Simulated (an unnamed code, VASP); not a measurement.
One calculation of Ag, two programs

```
Ag
1.0
     0.00000    2.00118    2.00118
     2.00118    0.00000    2.00118
     2.00118    2.00118    0.00000
Ag
1
Direct
  0.00000 0.00000 0.00000
```

Alike in both runs: functional LDA; k mesh 16 × 16 × 16; occupations fermi-dirac, width 0.15 eV; no spin polarisation.

The unnamed code relaxed the structure, and its values are those at the end. VASP's run is a single point on that final structure, the one shown.

|  | VASP | unnamed code |
| --- | --- | --- |
| version | VASP 6.6.1 | unnamed code |
| potentials or method | VASP PAW LDA potentials, release 64 (Ag), cutoff 520 eV | scalar-relativistic, plane waves, PAW |
| valence electrons in the cell | 11 | 19 |

The unnamed code gave:

* gap on the k mesh at the Fermi level (eV): none
* pressure (GPa): 0.0

**Question.** Which values does VASP return?

**Answer.** gap on the k mesh at the Fermi level (eV): none; pressure (GPa): 0.1.

LDA's correlation is that of Perdew and Zunger in VASP and of Perdew and Wang (1992) in the unnamed code. A gap of «none» marks a metal or a gap that the smearing closes. VASP's potentials hold 11 valence electrons a cell and the unnamed code's 19, so a difference there can come from the potentials and not from the codes.

Run times:

|  | unnamed code | VASP |
| --- | --- | --- |
| wall time | 1.2 s | not given |
| run on | 4 threads | 1 core |
| processor | Intel Xeon 6975P-C (Granite Rapids) | AMD EPYC 7R13 |
| launch command | `dft run input.yaml --threads 4 --pin off --max-ram 10240MiB --backend cpu --events-out ev --progress --plain --runs-dir out` | `mpirun -np 1 vasp_std > vasp.out` |

Each run was timed once on a shared host, so it is rough. The unnamed code's time covers its whole relaxation, of 4 steps. The unnamed code was a development build.
